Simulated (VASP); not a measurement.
# Rb in VASP: single point with PBE

Aim: the single point of Rb with PBE.

Everything below comes from runs of VASP 6.6.1. Logs are shortened: lines on timing, memory, paths and dates and some standing lists are left out, and cuts for length are marked.

## 1. The cell of the first run

The cell holds a slab with vacuum, 12 atoms: a = 4.854 Å, b = 4.854 Å, c = 61.597 Å, α = 90.00°, β = 90.00°, γ = 109.47°.

## 2. Single point, PBE

File INCAR:

```
PREC = Accurate
ENCUT = 520
EDIFF = 1E-6
ISMEAR = 1
SIGMA = 0.05
LREAL = F
LASPH = T
NELM = 100
ALGO = Normal
ISIF = 2
LWAVE = F
LCHARG = F
LDIPOL = T
IDIPOL = 3
DIPOL = 0.5 0.5 0.500
GGA = PE
NBANDS = 66
KPAR = 4
```

File KPOINTS:

```
regular mesh
0
Gamma
  9 9 1
```

File POSCAR:

```
Rb
1.0
    3.9633335086      2.8025000000      0.0000000000
   -3.9633335086      2.8025000000      0.0000000000
    0.0000000000      0.0000000000     61.5966685941
Rb
12
Direct
    0.0000000000      0.0000000000      0.1461117980
    0.5000000000      0.5000000000      0.2104551075
    0.0000000000      0.0000000000      0.2747984169
    0.5000000000      0.5000000000      0.3391417264
    0.0000000000      1.0000000000      0.4034850358
    0.5000000000      0.5000000000      0.4678283453
    0.0000000000      1.0000000000      0.5321716547
    0.5000000000      0.5000000000      0.5965149642
    0.0000000000      1.0000000000      0.6608582736
    0.5000000000      0.5000000000      0.7252015831
    0.0000000000      1.0000000000      0.7895448925
    0.5000000000      0.5000000000      0.8538882020
```

Potentials or basis: VASP PAW PBE potentials, release 64 (Rb_sv).

On the command line:

```
cat potpaw_PBE.64/Rb_sv/POTCAR > POTCAR
mpirun -np 4 vasp_std > vasp.out
```

OUTCAR:

```text
PREC = Accurate
   ENCUT = 520
   EDIFF = 1E-6
   ISMEAR = 1
   LREAL = F
   LASPH = T
   NELM = 100
   ISIF = 2
   GGA = PE

 ion  position               nearest neighbor table
   1  0.000  0.000  0.146-   2 4.85   2 4.85   2 5.61   2 5.61
   2  0.500  0.500  0.210-   3 4.85   3 4.85   1 4.85   1 4.85   3 5.60   3 5.60   1 5.61   1 5.61

   3  0.000  0.000  0.275-   2 4.85   2 4.85   4 4.85   4 4.85   2 5.60   2 5.60   4 5.61   4 5.61

   4  0.500  0.500  0.339-   5 4.85   5 4.85   3 4.85   3 4.85   5 5.60   5 5.60   3 5.61   3 5.61
[... 11 lines left out ...]
  10  0.500  0.500  0.725-  11 4.85  11 4.85   9 4.85   9 4.85  11 5.60  11 5.60   9 5.61   9 5.61

  11  0.000  0.000  0.790-  10 4.85  10 4.85  12 4.85  12 4.85  10 5.60  10 5.60  12 5.61  12 5.61

  12  0.500  0.500  0.854-  11 4.85  11 4.85  11 5.61  11 5.61

  LATTYP: Found a base centered orthorhombic cell.
 ALAT       =     5.6050000000
 B/A-ratio  =     1.4142135624
 C/A-ratio  =    10.9895929695

  Lattice vectors:

 A1 = (   3.9633335086,   2.8025000000,   0.0000000000)
 A2 = (  -3.9633335086,   2.8025000000,   0.0000000000)
 A3 = (   0.0000000000,   0.0000000000,  61.5966685941)

Analysis of symmetry for initial positions (statically):
=====================================================================
 Subroutine PRICEL returns:
 Original cell was already a primitive cell.

 Routine SETGRP: Setting up the symmetry group for a
 base centered orthorhombic supercell.

 Subroutine GETGRP returns: Found  8 space group operations
 (whereof  4 operations were pure point group operations)
 out of a pool of  8 trial point group operations.

The static configuration has the point symmetry C_2v.
 The point group associated with its full space group is D_2h.

Analysis of symmetry for dynamics (positions and initial velocities):
=====================================================================
 Subroutine PRICEL returns:
 Original cell was already a primitive cell.

 Routine SETGRP: Setting up the symmetry group for a
 base centered orthorhombic supercell.

 Subroutine GETGRP returns: Found  8 space group operations
 (whereof  4 operations were pure point group operations)
 out of a pool of  8 trial point group operations.

The dynamic configuration has the point symmetry C_2v.
 The point group associated with its full space group is D_2h.

 Subroutine INISYM returns: Found  8 space group operations
 (whereof  4 operations are pure point group operations),
 and found     1 'primitive' translations

----------------------------------------------------------------------------------------

                                     Primitive cell

  volume of cell :    1368.3382

  direct lattice vectors                    reciprocal lattice vectors
     3.963333509  2.802500000  0.000000000     0.126156428  0.178412132  0.000000000
    -3.963333509  2.802500000  0.000000000    -0.126156428  0.178412132  0.000000000
     0.000000000  0.000000000 61.596668594     0.000000000  0.000000000  0.016234644

  length of vectors
     4.854072388  4.854072388 61.596668594     0.218509344  0.218509344  0.016234644

  position of ions in fractional coordinates (direct lattice)
     0.000000000  0.000000000  0.146111798
     0.500000000  0.500000000  0.210455108
     0.000000000  0.000000000  0.274798417
     0.500000000  0.500000000  0.339141726
     0.000000000  0.000000000  0.403485036
     0.500000000  0.500000000  0.467828345
     0.000000000  0.000000000  0.532171655
     0.500000000  0.500000000  0.596514964
     0.000000000  0.000000000  0.660858274
     0.500000000  0.500000000  0.725201583
     0.000000000  0.000000000  0.789544892
     0.500000000  0.500000000  0.853888202

  ion indices of the primitive-cell ions
   primitive index   ion index
                 1           1
                 2           2
                 3           3
                 4           4
                 5           5
                 6           6
                 7           7
                 8           8
                 9           9
                10          10
                11          11
                12          12

----------------------------------------------------------------------------------------

 KPOINTS: regular mesh

Automatic generation of k-mesh.
 Grid dimensions read from file:
 generate k-points for:    9    9    1

 Generating k-lattice:

  Cartesian coordinates                     Fractional coordinates (reciprocal lattice)
     0.014017381  0.019823570  0.000000000     0.111111111 -0.000000000  0.000000000
    -0.014017381  0.019823570  0.000000000    -0.000000000  0.111111111  0.000000000
     0.000000000  0.000000000  0.016234644     0.000000000  0.000000000  1.000000000

  Length of vectors
     0.024278816  0.024278816  0.016234644

  Shift w.r.t. Gamma in fractional coordinates (k-lattice)
     0.000000000  0.000000000  0.000000000

 Subroutine IBZKPT returns following result:
 ===========================================

 Found     25 irreducible k-points:

 Following reciprocal coordinates:
            Coordinates               Weight
  0.000000  0.000000  0.000000      1.000000
  0.111111  0.000000  0.000000      4.000000
  0.222222  0.000000  0.000000      4.000000
  0.333333  0.000000  0.000000      4.000000
  0.444444  0.000000  0.000000      4.000000
  0.111111  0.111111  0.000000      2.000000
[... 16 lines left out ...]
 -0.333333  0.333333  0.000000      2.000000
  0.444444  0.444444  0.000000      2.000000
   k-points           NKPTS =     25   k-points in BZ     NKDIM =     25   number of bands    NBANDS=     66
   number of dos      NEDOS =    301   number of ions     NIONS =     12
   total plane-waves  NPLWV = 622080
   dimension x,y,z NGX =    36 NGY =   36 NGZ =  480
   dimension x,y,z NGXF=    72 NGYF=   72 NGZF=  960
   ions per type =              12
   NGX,Y,Z   is equivalent  to a cutoff of  12.33, 12.33, 12.95 a.u.
   NGXF,Y,Z  is equivalent  to a cutoff of  24.66, 24.66, 25.91 a.u.
 SYSTEM =  unknown system
   PREC   = accura    normal or accurate (medium, high low for compatibility)
   ISTART =      0    job   : 0-new  1-cont  2-samecut
   ICHARG =      2    charge: 1-file 2-atom 10-const
   ISPIN  =      1    spin polarized calculation?
   LNONCOLLINEAR =      F non collinear calculations
   LSORBIT =      F    spin-orbit coupling
   LASPH  =      T    aspherical Exc in radial PAW
   ENCUT  =  520.0 eV  38.22 Ry    6.18 a.u.   9.03  9.03114.53*2*pi/ulx,y,z
   NELM   =    100;   NELMIN=  2; NELMDL= -5     # of ELM steps
   EDIFF  = 0.1E-05   stopping-criterion for ELM
   LREAL  =      F    real-space projection
   EDIFFG = 0.1E-04   stopping-criterion for IOM
   NSW    =      0    number of steps for IOM
   IBRION =     -1    ionic relax: 0-MD 1-quasi-New 2-CG
   NFREE  =      0    steps in history (QN), initial steepest desc. (CG)
   ISIF   =      2    stress and relaxation
   ISYM   =      2    0-nonsym 1-usesym 2-fastsym
   POTIM  = 0.5000    time-step for ionic-motion
   TEBEG  =    0.0;   TEEND  =   0.0 temperature during run
   PSTRESS=    0.0 pullay stress
   NELECT =     108.0000    total number of electrons
   NUPDOWN=      -1.0000    fix difference up-down
   EMIN   =  10.00;   EMAX   =-10.00  energy-range for DOS
   EFERMI =   0.00;   METHOD = LEGACY
   ISMEAR =     1;   SIGMA  =   0.05  broadening in eV -4-tet -1-fermi 0-gaus
   EFERMI_NEDOS =   21; number of points for ismear=-14 and -15
   IALGO  =     38    algorithm
   IMIX   =      4    mixing-type and parameters
     AMIX     =   0.40;   BMIX     =  1.00
     AMIX_MAG =   1.60;   BMIX_MAG =  1.00
  volume/ion in A,a.u.               =     114.03       769.50
  Fermi-wavevector in a.u.,A,eV,Ry     =   0.702239  1.327039  6.709571  0.493140
  Thomas-Fermi vector in A             =   1.786884
   LORBIT       =      0    0 simple, 1 ext, 2 COOP (PROOUT), +10 PAW based schemes
   GGA     = PE    functional components
   LHFCALC =     F    Hartree Fock is set to
   AEXX    =    0.0000 exact exchange contribution
   IVDW    =     0    specifies the selected vdW correction
   LEPSILON=     F    determine dielectric tensor
   LRPA    =     F    only Hartree local field effects (RPA)
 non-spin polarized calculation
 Methfessel and Paxton  Order N= 1 SIGMA  =   0.05
  energy-cutoff  :      520.00
  volume of cell :     1368.34
 maximum number of plane-waves:     37006
   NGX = 19   NGY = 19   NGZ =229

 dipolmoment           0.000000      0.000000     -0.000000 electrons x Angstroem

 number of electron     107.9999999 magnetization

 dipolmoment           0.000000      0.000000      0.000000 electrons x Angstroem

 Free energy of the ion-electron system (eV)
  ---------------------------------------------------
  ext. energy  EPLUGINS =         0.00000000
  ---------------------------------------------------
  free energy    TOTEN  =       -11.01610495 eV

  energy without entropy =      -11.01782274  energy(sigma->0) =      -11.01667755

 E-fermi :  -0.4318     XC(G=0):  -4.4996

 val. band max:       -0.4322958946   @ k =  -0.1111   0.1111   0.0000
 cond. band min:      -0.4233972359   @ k =  -0.4444   0.2222   0.0000
 fundamental gap:      0.0088986586
 Fermi energy:        -0.4318006965

 k-point     1 :       0.0000    0.0000    0.0000
  band No.  band energies     occupation
      1     -29.4787      2.00000
      2     -29.4787      2.00000
      3     -29.3158      2.00000
      4     -29.3151      2.00000
      5     -29.3151      2.00000
      6     -29.3134      2.00000
[... 1645 lines left out ...]
     65       0.7481      0.00000
     66       0.7507      0.00000

 [... further k-points ...]

------------------------ aborting loop because EDIFF is reached ----------------------------------------

 vacuum level on the upper side and lower side of the slab       (xc-potential included)         0.028         0.028

  FORCE on cell =-STRESS in cart. coord.  units (eV):
  Direction    XX          YY          ZZ          XY          YZ          ZX
  --------------------------------------------------------------------------------------
  -------------------------------------------------------------------------------------
  Total        0.3365088      0.4254143      0.6719621      0.0000000      0.0000000      0.0000000
  in kB        0.3940157      0.4981145      0.7867956      0.0000000      0.0000000      0.0000000
  external PRESSURE =       0.5596419 kB  Pullay stress =       0.0000000 kB

 VOLUME and BASIS-vectors are now :
 -----------------------------------------------------------------------------
  energy-cutoff  :      520.00
  volume of cell :     1368.34
      direct lattice vectors                 reciprocal lattice vectors
     3.963333509  2.802500000  0.000000000     0.126156428  0.178412132  0.000000000
    -3.963333509  2.802500000  0.000000000    -0.126156428  0.178412132  0.000000000
     0.000000000  0.000000000 61.596668594     0.000000000  0.000000000  0.016234644

 POSITION                                       TOTAL-FORCE (eV/Angst)
 -----------------------------------------------------------------------------------
      0.00000      0.00000      9.00000         0.000000     -0.000000     -0.010676
      0.00000      2.80250     12.96333         0.000000     -0.000000     -0.006419
      0.00000      0.00000     16.92667         0.000000     -0.000000     -0.003120
      0.00000      2.80250     20.89000         0.000000     -0.000000      0.006663
      0.00000      0.00000     24.85333         0.000000     -0.000000     -0.002243
      0.00000      2.80250     28.81667         0.000000     -0.000000     -0.003413
      0.00000      0.00000     32.78000         0.000000     -0.000000      0.003413
      0.00000      2.80250     36.74333         0.000000      0.000000      0.002243
      0.00000      0.00000     40.70667         0.000000     -0.000000     -0.006663
      0.00000      2.80250     44.67000         0.000000      0.000000      0.003120
      0.00000      0.00000     48.63334         0.000000     -0.000000      0.006419
      0.00000      2.80250     52.59667         0.000000     -0.000000      0.010676
 -----------------------------------------------------------------------------------
    total drift:                               -0.000000      0.000000      0.000000

  FREE ENERGIE OF THE ION-ELECTRON SYSTEM (eV)
  ---------------------------------------------------
  free  energy   TOTEN  =       -11.0161049492 eV

  energy  without entropy=      -11.0178227388  energy(sigma->0) =      -11.01667755

 vacuum level on the upper side and lower side of the slab         1.652         1.652
```

It took 20 min on 4 MPI ranks of Intel Xeon Platinum 8559C (Emerald Rapids), shared host; peak memory 2 GiB.

Results:

```
Free energy            : -11.0161 eV
Largest force          : 0.011 eV/Å
Band gap on the k mesh : zero (bands 54 and 55 overlap by 2.00 eV)
```

Forces in eV/Å, atoms in the order of the input:
```
Rb   0.000  0.000 -0.011
Rb   0.000  0.000 -0.006
Rb   0.000  0.000 -0.003
Rb   0.000  0.000  0.007
Rb   0.000  0.000 -0.002
Rb   0.000  0.000 -0.003
Rb   0.000  0.000  0.003
Rb   0.000  0.000  0.002
Rb   0.000  0.000 -0.007
Rb   0.000  0.000  0.003
Rb   0.000  0.000  0.006
Rb   0.000  0.000  0.011
```
